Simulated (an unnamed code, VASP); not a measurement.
One calculation of C, two programs

INCAR

```
PREC = Accurate
ENCUT = 520
EDIFF = 1E-6
ISMEAR = 0
SIGMA = 0.03
LREAL = False
LASPH = True
NELM = 100
ALGO = Normal
ISIF = 2
LWAVE = False
LCHARG = False
GGA = PE
IVDW = 12
NBANDS = 11
```

The input KPOINTS:

```
regular mesh
0
Gamma
  16 16 16
```

Contents of POSCAR:

```
C
1.0
    0.0000000000      2.1482183678      3.4203586967
    1.2409363575      0.0000000000      3.4203586967
    1.2409363575      2.1482183678      0.0000000000
C
2
Direct
    0.1930543001      0.8069456999      0.1930543001
    0.8069456999      0.1930543001      0.8069456999
```

Input for the unnamed code:

```yaml
crystal:
  lattice:
    - [0.0, 2.1482183678, 3.4203586967]
    - [1.2409363575, 0.0, 3.4203586967]
    - [1.2409363575, 2.1482183678, 0.0]
  atoms:
    - { symbol: C, position: [0.1930543001, 0.8069456999, 0.1930543001] }
    - { symbol: C, position: [0.8069456999, 0.1930543001, 0.8069456999] }
basis:
  ecutwfc: 520.0
kpoints:
  mp_grid: { grid: [16, 16, 16] }
hamiltonian:
  xc: pbe
  pseudopotentials: { kind: paw, paw: { folder: soft_1 } }
  dispersion: d3bj
scf:
  occupations: { method: gaussian, width: 0.03 }
output:
  forces: true
  stress: true
  eigenvalues: true
```

Alike in both runs: task single point; functional PBE; dispersion D3(BJ); k mesh 16 × 16 × 16; occupations gaussian, width 0.03 eV; no spin polarisation.

```csv
,VASP,unnamed code
version,VASP 6.6.1,unnamed code
potentials or method,"VASP PAW PBE potentials, release 64 (C)","scalar-relativistic, plane waves, PAW"
plane-wave cutoff (eV),520,520
valence electrons in the cell,8,8
```

```tsv
	VASP	unnamed code	unnamed code less VASP
gap on the k mesh at the Fermi level (eV)	none	none	-
pressure (GPa)	10.8	10.6	-0.18
traceless stress, the component that is largest in VASP (GPa)	22.29	21.89	-0.401
rms of the force components (eV/Å)	4.496	4.494	-0.0019
```

Atom by atom the forces differ by 0.002 eV/Å (rms over components). A gap of «none» marks a metal or a gap that the smearing closes.

Cost of the runs:

|  | unnamed code | VASP |
| --- | --- | --- |
| wall time | 2.9 s | not given |
| run on | 1 thread | 1 core |
| processor | AMD EPYC 9R45 (Zen 5) | Intel Xeon 6975P-C (Granite Rapids) |
| launch command | `dft run input.yaml --threads 1 --pin off --max-ram 2048MiB --backend cpu --events-out ev --progress --plain --runs-dir out` | `mpirun -np 1 vasp_std > vasp.out` |

Each time is that of a single run on a shared host, so it is rough. A run may also have computed things that aren't shown. The unnamed code was a development build.
